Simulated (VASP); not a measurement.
A run of VASP 6.6.1 is set up as follows.

INCAR

```
SYSTEM = Al
  ALGO = Normal
  EDIFF = 1E-8
  ENCUT = 400
  GGA = PE
  GGA_COMPAT = .False.
  ISIF = 2
  ISMEAR = -1
  LASPH = .True.
  LCHARG = .False.
  LEFG = .True.
  LREAL = .False.
  LWAVE = .False.
  NBANDS = 8
  NELM = 120
  PREC = Accurate
  SIGMA = 0.05
```

Contents of KPOINTS:

```
k-points
0
Gamma
  15 15 15
  0 0 0
```

Contents of POSCAR:

```
Al
1.0
    2.7654271018      0.0000000000      0.0000000000
    0.0000000000      2.7654271018      0.0000000000
    0.0000000000      0.0000000000      2.7654271018
Al
1
Direct
    0.0000000000      0.0000000000      0.0000000000
```

Potentials or basis: VASP PAW PBE potentials, release 64 (Al).

Run with:

```console
$ cat potpaw_PBE.64/Al/POTCAR > POTCAR
$ mpirun -np 1 vasp_std > vasp.out
```

Problem. Estimate the pressure.

Solution. -2.5 GPa.

Caveat: without QUAD_EFG the Cq values of the log hold for a quadrupole moment of 1 mb, not for the nuclei.

Time and hardware: the VASP run behind this took 15 s of wall time on one MPI rank of AMD EPYC 7R13. The host was shared with other jobs.
